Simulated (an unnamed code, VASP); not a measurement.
## One calculation of CaBi2Au2, two programs

The input INCAR:

```
PREC = Accurate
ENCUT = 520
EDIFF = 1E-6
ISMEAR = -1
SIGMA = 0.0168
LREAL = F
LASPH = T
NELM = 60
ALGO = Normal
ISIF = 2
LWAVE = F
LCHARG = F
GGA = PE
NBANDS = 39
```

KPOINTS

```
Automatic mesh
0
Gamma
  8 8 5
```

POSCAR

```
CaBi2Au2
1.0
    4.8424490000      0.0000000000      0.0000000000
   -2.4212240000      4.1936860000      0.0000000000
    0.0000000000      0.0000000000      7.8437090000
Ca Au Bi
1 2 2
Direct
    0.0000000000      0.0000000000      0.0000000000
    0.3333000000      0.6667000000      0.6301000000
    0.6667000000      0.3333000000      0.3699000000
    0.3333000000      0.6667000000      0.2413000000
    0.6667000000      0.3333000000      0.7587000000
```

Input for the unnamed code:

```yaml
crystal:
  lattice:
    - [4.842449, 0.0, 0.0]
    - [-2.421224, 4.193686, 0.0]
    - [0.0, 0.0, 7.843709]
  atoms:
    - { symbol: Ca, position: [0.0, 0.0, 0.0] }
    - { symbol: Au, position: [0.3333, 0.6667, 0.6301] }
    - { symbol: Au, position: [0.6667, 0.3333, 0.3699] }
    - { symbol: Bi, position: [0.3333, 0.6667, 0.2413] }
    - { symbol: Bi, position: [0.6667, 0.3333, 0.7587] }
  symmetry: { tolerance: 0.0003 }
kpoints:
  mp_grid: { grid: [8, 8, 5], shift: [0, 0, 0] }
  band_path:
    path:
      - [0.0, 0.0, 0.0]
      - [0.5, 1.8e-07, 0.0]
      - [0.33333333, 0.33333351, 0.0]
      - [0.0, 0.0, 0.0]
      - [0.0, 0.0, 0.5]
      - [0.5, 1.8e-07, 0.5]
      - [0.33333333, 0.33333351, 0.5]
      - [0.0, 0.0, 0.5]
      - [0.5, 1.8e-07, 0.5]
      - [0.5, 1.8e-07, 0.0]
      - [0.33333333, 0.33333351, 0.5]
    npoints: 6
magnetization:
  spin_polarized: false
scf:
  occupations: { method: fermi_dirac, width: 0.0168 }
  lower_state_search: "off"
  max_iter: 200
hamiltonian:
  pseudopotentials: { kind: paw }
  xc: pbe
basis:
  ecutwfc: 420
  fft_grid_basis: typed
output:
  forces: true
  stress: true
  eigenvalues: true
  bader: true
  populations: true
  elf: true
  write_potential: true
  volumetric_format: npy
  dos:
    e_range: [-12, 8]
    de: 0.05
    projected: { site_lists: { Au: [Au], Bi: [Bi], Ca: [Ca] } }
checkpoint:
  read: saved_state
```

Alike in both runs: task single point; functional PBE; k mesh 8 × 8 × 5; occupations fermi-dirac, width 0.0168 eV; no spin polarisation.

```csv
,VASP,unnamed code
version,VASP 6.6.1,unnamed code
potentials or method,"VASP PAW PBE potentials, release 64 (Ca_sv, Au, Bi_d)",PAW plane waves
plane-wave cutoff (eV),520,420
valence electrons in the cell,62,78
```

The unnamed code gave:

```
pressure (GPa)                                                : -4.2
traceless stress, the component that is largest in VASP (GPa) : -0.78
rms of the force components (eV/Å)                            : 0.303
```

Problem. Estimate VASP's values.

Solution. Pressure (GPa): -4.2; traceless stress, the component that is largest in VASP (GPa): -0.78; rms of the force components (eV/Å): 0.305.

Atom by atom the forces differ by 0.003 eV/Å (rms over components). VASP's potentials hold 62 valence electrons a cell and the unnamed code's 78, so a difference there can come from the potentials and not from the codes. The unnamed code's warnings: structure snapped to symmetry.

Spin-orbit coupling is off throughout.
